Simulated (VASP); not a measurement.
# Pt (P6_3/mmc) in VASP: notebook

Runs on Pt. Level: PBEsol. Tasks: single point, relaxation of cell and atoms.

Everything below comes from runs of VASP 6.6.1. Logs are shortened: lines on timing, memory, paths and dates and some standing lists are left out, and cuts for length are marked.

**1. The cell of the first run**

Symmetry: P6_3/mmc, No. 194, hexagonal system. Conventional cell: a = 2.731 Å, b = 2.731 Å, c = 4.693 Å, α = 90.00°, β = 90.00°, γ = 120.00°. Pt (site symmetry -6m2) has 12 Pt at 2.73 to 2.83 Å within 3.6 Å.

This isn't the form of Pt at room conditions, which is fcc.

**2. Single point, PBEsol**

File INCAR:

```
SYSTEM = Pt
  ALGO = Normal
  EDIFF = 1E-6
  ENCUT = 500
  GGA = PS
  GGA_COMPAT = .False.
  ISIF = 2
  ISMEAR = -1
  LASPH = .True.
  LCHARG = .True.
  LELF = .True.
  LREAL = .False.
  LVHAR = .True.
  LWAVE = .False.
  NBANDS = 17
  NELM = 120
  PREC = Accurate
  SIGMA = 0.1
```

File KPOINTS:

```
k-points
0
Gamma
  12 12 6
  0 0 0
```

File POSCAR:

```
Pt
1.0
    2.7309135284      0.0000000000      0.0000000000
   -1.3654567642      2.3650404911      0.0000000000
    0.0000000000      0.0000000000      4.6933169618
Pt
2
Direct
    0.6666666667      0.3333333333      0.7500000000
    0.3333333333      0.6666666667      0.2500000000
```

Potentials or basis: VASP PAW PBE potentials, release 64 (Pt).

Started as:

```bash
$ cat potpaw_PBE.64/Pt/POTCAR > POTCAR
$ mpirun -np 1 vasp_std > vasp.out
```

OUTCAR:

```text
SYSTEM = Pt
   EDIFF = 1E-6
   ENCUT = 500
   GGA = PS
   ISIF = 2
   ISMEAR = -1
   LASPH = .True.
   LREAL = .False.
   NELM = 120
   PREC = Accurate

 ion  position               nearest neighbor table
   1  0.667  0.333  0.750-   2 2.83   2 2.83   2 2.83   2 2.83   2 2.83   2 2.83
   2  0.333  0.667  0.250-   1 2.83   1 2.83   1 2.83   1 2.83   1 2.83   1 2.83

  LATTYP: Found a hexagonal cell.
 ALAT       =     2.7309135284
 C/A-ratio  =     1.7185886382

  Lattice vectors:

 A1 = (   2.7309135284,   0.0000000000,   0.0000000000)
 A2 = (  -1.3654567642,   2.3650404911,   0.0000000000)
 A3 = (   0.0000000000,   0.0000000000,   4.6933169618)

Analysis of symmetry for initial positions (statically):
=====================================================================
 Subroutine PRICEL returns:
 Original cell was already a primitive cell.

 Routine SETGRP: Setting up the symmetry group for a
 hexagonal supercell.

 Subroutine GETGRP returns: Found 24 space group operations
 (whereof 12 operations were pure point group operations)
 out of a pool of 24 trial point group operations.

The static configuration has the point symmetry D_3d.
 The point group associated with its full space group is D_6h.

Analysis of symmetry for dynamics (positions and initial velocities):
=====================================================================
 Subroutine PRICEL returns:
 Original cell was already a primitive cell.

 Routine SETGRP: Setting up the symmetry group for a
 hexagonal supercell.

 Subroutine GETGRP returns: Found 24 space group operations
 (whereof 12 operations were pure point group operations)
 out of a pool of 24 trial point group operations.

The dynamic configuration has the point symmetry D_3d.
 The point group associated with its full space group is D_6h.

 Subroutine INISYM returns: Found 24 space group operations
 (whereof 12 operations are pure point group operations),
 and found     1 'primitive' translations

----------------------------------------------------------------------------------------

                                     Primitive cell

  volume of cell :      30.3128

  direct lattice vectors                    reciprocal lattice vectors
     2.730913528  0.000000000  0.000000000     0.366177834  0.211412871  0.000000000
    -1.365456764  2.365040491  0.000000000     0.000000000  0.422825742  0.000000000
     0.000000000  0.000000000  4.693316962     0.000000000  0.000000000  0.213068925

  length of vectors
     2.730913528  2.730913528  4.693316962     0.422825742  0.422825742  0.213068925

  position of ions in fractional coordinates (direct lattice)
     0.666666667  0.333333333  0.750000000
     0.333333333  0.666666667  0.250000000

  ion indices of the primitive-cell ions
   primitive index   ion index
                 1           1
                 2           2

----------------------------------------------------------------------------------------

 KPOINTS: k-points

Automatic generation of k-mesh.
 Grid dimensions read from file:
 generate k-points for:   12   12    6

 Generating k-lattice:

  Cartesian coordinates                     Fractional coordinates (reciprocal lattice)
     0.030514819  0.017617739  0.000000000     0.083333333 -0.000000000  0.000000000
     0.000000000  0.035235478  0.000000000     0.000000000  0.083333333  0.000000000
     0.000000000  0.000000000  0.035511488     0.000000000  0.000000000  0.166666667

  Length of vectors
     0.035235478  0.035235478  0.035511488

  Shift w.r.t. Gamma in fractional coordinates (k-lattice)
     0.000000000  0.000000000  0.000000000

 Subroutine IBZKPT returns following result:
 ===========================================

 Found     76 irreducible k-points:

 Following reciprocal coordinates:
            Coordinates               Weight
  0.000000  0.000000  0.000000      1.000000
  0.083333 -0.000000  0.000000      6.000000
  0.166667  0.000000  0.000000      6.000000
  0.250000  0.000000  0.000000      6.000000
  0.333333  0.000000  0.000000      6.000000
  0.416667  0.000000  0.000000      6.000000
[... 16 lines left out ...]
  0.250000  0.000000  0.166667     12.000000
  0.333333  0.000000  0.166667     12.000000
 [... further k-points ...]
   k-points           NKPTS =     76   k-points in BZ     NKDIM =     76   number of bands    NBANDS=     17
   number of dos      NEDOS =    301   number of ions     NIONS =      2
   total plane-waves  NPLWV =  14400
   dimension x,y,z NGX =    20 NGY =   20 NGZ =   36
   dimension x,y,z NGXF=    40 NGYF=   40 NGZF=   72
   ions per type =               2
   NGX,Y,Z   is equivalent  to a cutoff of  12.18, 12.18, 12.75 a.u.
   NGXF,Y,Z  is equivalent  to a cutoff of  24.35, 24.35, 25.50 a.u.
 SYSTEM =  Pt
   PREC   = accura    normal or accurate (medium, high low for compatibility)
   ISTART =      0    job   : 0-new  1-cont  2-samecut
   ICHARG =      2    charge: 1-file 2-atom 10-const
   ISPIN  =      1    spin polarized calculation?
   LNONCOLLINEAR =      F non collinear calculations
   LSORBIT =      F    spin-orbit coupling
   LASPH  =      T    aspherical Exc in radial PAW
   ENCUT  =  500.0 eV  36.75 Ry    6.06 a.u.   4.98  4.98  8.56*2*pi/ulx,y,z
   NELM   =    120;   NELMIN=  2; NELMDL= -5     # of ELM steps
   EDIFF  = 0.1E-05   stopping-criterion for ELM
   LREAL  =      F    real-space projection
   EDIFFG = 0.1E-04   stopping-criterion for IOM
   NSW    =      0    number of steps for IOM
   IBRION =     -1    ionic relax: 0-MD 1-quasi-New 2-CG
   NFREE  =      0    steps in history (QN), initial steepest desc. (CG)
   ISIF   =      2    stress and relaxation
   ISYM   =      2    0-nonsym 1-usesym 2-fastsym
   POTIM  = 0.5000    time-step for ionic-motion
   TEBEG  =    0.0;   TEEND  =   0.0 temperature during run
   PSTRESS=    0.0 pullay stress
   NELECT =      20.0000    total number of electrons
   NUPDOWN=      -1.0000    fix difference up-down
   EMIN   =  10.00;   EMAX   =-10.00  energy-range for DOS
   EFERMI =   0.00;   METHOD = LEGACY
   ISMEAR =    -1;   SIGMA  =   0.10  broadening in eV -4-tet -1-fermi 0-gaus
   EFERMI_NEDOS =   21; number of points for ismear=-14 and -15
   IALGO  =     38    algorithm
   IMIX   =      4    mixing-type and parameters
     AMIX     =   0.40;   BMIX     =  1.00
     AMIX_MAG =   1.60;   BMIX_MAG =  1.00
  volume/ion in A,a.u.               =      15.16       102.28
  Fermi-wavevector in a.u.,A,eV,Ry     =   1.425201  2.693239 27.636113  2.031197
  Thomas-Fermi vector in A             =   2.545610
   LORBIT       =      0    0 simple, 1 ext, 2 COOP (PROOUT), +10 PAW based schemes
   GGA     = PS    functional components
   LHFCALC =     F    Hartree Fock is set to
   AEXX    =    0.0000 exact exchange contribution
   IVDW    =     0    specifies the selected vdW correction
   LEPSILON=     F    determine dielectric tensor
   LRPA    =     F    only Hartree local field effects (RPA)
 non-spin polarized calculation
  energy-cutoff  :      500.00
  volume of cell :       30.31
 maximum number of plane-waves:       786
 NGX is ok and might be reduce to    20

 number of electron      19.9999999 magnetization

 Free energy of the ion-electron system (eV)
  ---------------------------------------------------
  ext. energy  EPLUGINS =         0.00000000
  ---------------------------------------------------
  free energy    TOTEN  =       -13.85778145 eV

  energy without entropy =      -13.73957521  energy(sigma->0) =      -13.79867833

 E-fermi :  10.9836     XC(G=0): -13.5948

 val. band max:       10.9834041282   @ k =   0.3333   0.1667   0.0000
 cond. band min:      10.9868157458   @ k =   0.4167   0.0833   0.5000
 fundamental gap:      0.0034116176
 Fermi energy:        10.9836293598

 k-point     1 :       0.0000    0.0000    0.0000
  band No.  band energies     occupation
      1       0.7578      2.00000
      2       3.5045      2.00000
      3       6.8260      2.00000
      4       7.3243      2.00000
      5       7.3243      2.00000
      6       7.7352      2.00000
[... 9 lines left out ...]
     16      28.2731      0.00000
     17      32.2940      0.00000

 k-point     2 :       0.0833   -0.0000    0.0000
  band No.  band energies     occupation
      1       1.0165      2.00000
      2       3.7409      2.00000
      3       6.7670      2.00000
      4       7.3430      2.00000
      5       7.5264      2.00000
      6       7.6123      2.00000
[... 9 lines left out ...]
     16      28.6059      0.00000
     17      30.9309      0.00000

 k-point     3 :       0.1667    0.0000    0.0000
  band No.  band energies     occupation
      1       1.7459      2.00000
      2       4.3355      2.00000
      3       6.5193      2.00000
      4       7.1988      2.00000
      5       7.3914      2.00000
      6       7.7744      2.00000
[... 9 lines left out ...]
     16      28.6855      0.00000
     17      29.1152      0.00000

 k-point     4 :       0.2500    0.0000    0.0000
  band No.  band energies     occupation
      1       2.7719      2.00000
      2       4.7591      2.00000
      3       6.3301      2.00000
      4       6.5636      2.00000
      5       6.9332      2.00000
      6       8.1708      2.00000
[... 9 lines left out ...]
     16      27.0889      0.00000
     17      29.5312      0.00000

 k-point     5 :       0.3333    0.0000    0.0000
  band No.  band energies     occupation
      1       3.6958      2.00000
      2       4.5885      2.00000
      3       5.5419      2.00000
      4       6.8541      2.00000
      5       7.4197      2.00000
      6       7.7745      2.00000
[... 9 lines left out ...]
     16      25.7894      0.00000
     17      26.7322      0.00000

 k-point     6 :       0.4167    0.0000    0.0000
  band No.  band energies     occupation
      1       4.1044      2.00000
      2       4.3273      2.00000
      3       5.0580      2.00000
      4       7.4144      2.00000
      5       7.5022      2.00000
      6       7.6418      2.00000
[... 9 lines left out ...]
     16      23.5557      0.00000
     17      24.8275      0.00000

 k-point     7 :       0.5000    0.0000    0.0000
  band No.  band energies     occupation
      1       4.1532      2.00000
      2       4.2459      2.00000
      3       4.8950      2.00000
      4       7.4064      2.00000
      5       7.5678      2.00000
      6       7.8575      2.00000
[... 9 lines left out ...]
     16      22.9720      0.00000
     17      24.4085      0.00000

 k-point     8 :       0.0833    0.0833    0.0000
  band No.  band energies     occupation
      1       1.5133      2.00000
      2       4.1716      2.00000
      3       6.5609      2.00000
      4       7.3822      2.00000
      5       7.4923      2.00000
      6       7.7666      2.00000
[... 9 lines left out ...]
     16      28.1503      0.00000
     17      29.8290      0.00000
[... 203 lines left out ...]
      1       5.1700      2.00000
      2       5.8800      2.00000
      3       5.8800      2.00000
      4       6.3951      2.00000
      5       7.0717      2.00000
      6       7.0717      2.00000
[... 9 lines left out ...]
     16      23.3818      0.00000
     17      24.0341      0.00000

 k-point    20 :       0.0000    0.0000    0.1667
  band No.  band energies     occupation
      1       1.0073      2.00000
      2       3.4719      2.00000
      3       6.7578      2.00000
      4       7.2852      2.00000
      5       7.2852      2.00000
      6       7.6576      2.00000
[... 9 lines left out ...]
     16      27.7495      0.00000
     17      31.3834      0.00000

 k-point    21 :       0.0833   -0.0000    0.1667
  band No.  band energies     occupation
      1       1.2627      2.00000
      2       3.7162      2.00000
      3       6.7513      2.00000
      4       7.2069      2.00000
      5       7.4539      2.00000
      6       7.4760      2.00000
[... 9 lines left out ...]
     16      28.0851      0.00000
     17      30.1420      0.00000

 k-point    22 :       0.1667    0.0000    0.1667
  band No.  band energies     occupation
      1       1.9758      2.00000
      2       4.3387      2.00000
      3       6.5754      2.00000
      4       6.8453      2.00000
      5       7.1215      2.00000
      6       7.8082      2.00000
[... 9 lines left out ...]
     16      28.4670      0.00000
     17      29.2956      0.00000

 k-point    23 :       0.2500    0.0000    0.1667
  band No.  band energies     occupation
      1       2.9451      2.00000
      2       4.8056      2.00000
      3       6.1103      2.00000
      4       6.6329      2.00000
      5       6.7856      2.00000
      6       7.9612      2.00000
[... 9 lines left out ...]
     16      27.3900      0.00000
     17      28.4680      0.00000

 k-point    24 :       0.3333    0.0000    0.1667
  band No.  band energies     occupation
      1       3.7193      2.00000
      2       4.6389      2.00000
      3       5.6175      2.00000
      4       6.3907      2.00000
      5       7.4746      2.00000
      6       7.9939      2.00000
[... 9 lines left out ...]
     16      25.5295      0.00000
     17      26.9089      0.00000

 [... further k-points ...]

------------------------ aborting loop because EDIFF is reached ----------------------------------------

  FORCE on cell =-STRESS in cart. coord.  units (eV):
  Direction    XX          YY          ZZ          XY          YZ          ZX
  --------------------------------------------------------------------------------------
  -------------------------------------------------------------------------------------
  Total       -0.0572028     -0.0572028     -0.0932801      0.0000000      0.0000000      0.0000000
  in kB       -3.0234422     -3.0234422     -4.9303001      0.0000000      0.0000000      0.0000000
  external PRESSURE =      -3.6590615 kB  Pullay stress =       0.0000000 kB

 VOLUME and BASIS-vectors are now :
 -----------------------------------------------------------------------------
  energy-cutoff  :      500.00
  volume of cell :       30.31
      direct lattice vectors                 reciprocal lattice vectors
     2.730913528  0.000000000  0.000000000     0.366177834  0.211412871  0.000000000
    -1.365456764  2.365040491  0.000000000     0.000000000  0.422825742  0.000000000
     0.000000000  0.000000000  4.693316962     0.000000000  0.000000000  0.213068925

 POSITION                                       TOTAL-FORCE (eV/Angst)
 -----------------------------------------------------------------------------------
      1.36546      0.78835      3.51999         0.000000     -0.000000      0.000000
     -0.00000      1.57669      1.17333        -0.000000      0.000000      0.000000
 -----------------------------------------------------------------------------------
    total drift:                               -0.000000      0.000000     -0.000000

  FREE ENERGIE OF THE ION-ELECTRON SYSTEM (eV)
  ---------------------------------------------------
  free  energy   TOTEN  =       -13.8577814490 eV

  energy  without entropy=      -13.7395752073  energy(sigma->0) =      -13.79867833
```

Run time: 30 s. Hardware: 1 thread of Intel Xeon (Emerald Rapids), shared host; peak memory 0.16 GiB.

What came out:

```yaml
Free_energy: -13.8578 eV
Pressure: -0.4 GPa
Band_gap_on_the_k_mesh: zero (bands 10 and 11 overlap by 1.37 eV)
```

Stress tensor (GPa, compression positive):
```
-0.30  0.00  0.00
 0.00 -0.30  0.00
 0.00  0.00 -0.49
```

Caveat: the PAW data sets were made with another functional, which shifts forces and pressure a little; spin-orbit coupling is left out, which moves the levels of the heavy elements.

**3. Relaxation of cell and atoms, PBEsol**

This run uses another cell than the first one, of 15.81 Å³/atom.

File INCAR:

```
PREC = Accurate
ENCUT = 500
EDIFF = 1E-7
ISMEAR = -1
SIGMA = 0.1
LREAL = F
LASPH = T
NELM = 120
ALGO = Normal
ISIF = 3
LWAVE = F
LCHARG = F
GGA = PS
IBRION = 2
NSW = 50
EDIFFG = -0.01
GGA_COMPAT = F
NELMIN = 4
```

File KPOINTS:

```
Automatic mesh
0
Gamma
  12 12 6
```

File POSCAR:

```
Pt
1.0
    2.7606656200      0.0000000000      0.0000000000
   -1.3803328100      2.3908065500      0.0000000000
    0.0000000000      0.0000000000      4.7921340000
Pt
2
Direct
    0.6666666667      0.3333333333      0.7500000000
    0.3333333333      0.6666666667      0.2500000000
```

Potentials or basis: VASP PAW PBE potentials, release 64 (Pt).

Started as:

```bash
$ cat potpaw_PBE.64/Pt/POTCAR > POTCAR
$ mpirun -np 1 vasp_std > vasp.out
```

Run time: 2.6 min. Hardware: 1 thread of Intel Xeon (Emerald Rapids), shared host; peak memory 0.17 GiB.

Results (log left out):

- Free energy: -13.8590 eV
- Relaxed volume: 15.13 Å³/atom
- Relaxed cell: a = 2.731 Å, b = 2.731 Å, c = 4.688 Å, α = 90.00°, β = 90.00°, γ = 120.00°
- Space group after relaxing (to 0.1 Å): P6_3/mmc (No. 194)
- Energy gained by relaxing: 24.4 meV/atom
- Ionic steps: 9
- Pressure after relaxing: 0.0 GPa
- Band gap on the k mesh: zero (bands 10 and 11 overlap by 1.37 eV)

Step by step:
```csv
step,energy change (eV),largest force (eV/Å),pressure (GPa),volume (Å³)
1,0.0000,0.0000,-10.82,31.63
2,0.3566,0.0000,44.43,26.99
3,-0.0475,0.0000,-0.50,30.34
4,-0.0476,0.0000,-0.06,30.30
5,-0.0476,0.0000,0.18,30.27
6,-0.0488,0.0000,0.20,30.25
7,-0.0489,0.0000,0.21,30.25
8,-0.0488,0.0000,-0.50,30.32
9,-0.0489,0.0000,0.01,30.27
```

Final structure:
```cif
data_structure
_symmetry_space_group_name_H-M 'P 1'
_symmetry_Int_Tables_number 1
_cell_length_a 2.7305
_cell_length_b 2.7305
_cell_length_c 4.6879
_cell_angle_alpha 90.000
_cell_angle_beta 90.000
_cell_angle_gamma 120.000
_cell_volume 30.27
loop_
_atom_site_label
_atom_site_type_symbol
_atom_site_fract_x
_atom_site_fract_y
_atom_site_fract_z
_atom_site_occupancy
Pt1 Pt 0.66667 0.33333 0.75000 1
Pt2 Pt 0.33333 0.66667 0.25000 1
```

Levels at points of the mesh, in eV from the Fermi level:
| k point | band 8 | band 9 | band 10 | band 11 | band 12 | band 13 |
| --- | --- | --- | --- | --- | --- | --- |
| (0.00, 0.00, 0.00) | -2.02 | -2.02 | -0.91 | -0.25 | -0.25 | 5.06 |
| (0.50, 0.00, 0.00) | 0.04 | 0.27 | 0.50 | 2.30 | 3.81 | 7.44 |
| (0.00, 0.00, 0.50) | -3.67 | -0.87 | -0.87 | -0.87 | -0.87 | 12.39 |
| (0.50, 0.00, 0.50) | -0.99 | 0.41 | 0.41 | 1.64 | 1.64 | 6.69 |

Caveat: the PAW data sets were made with another functional, which shifts forces and pressure a little; spin-orbit coupling is left out, which moves the levels of the heavy elements.
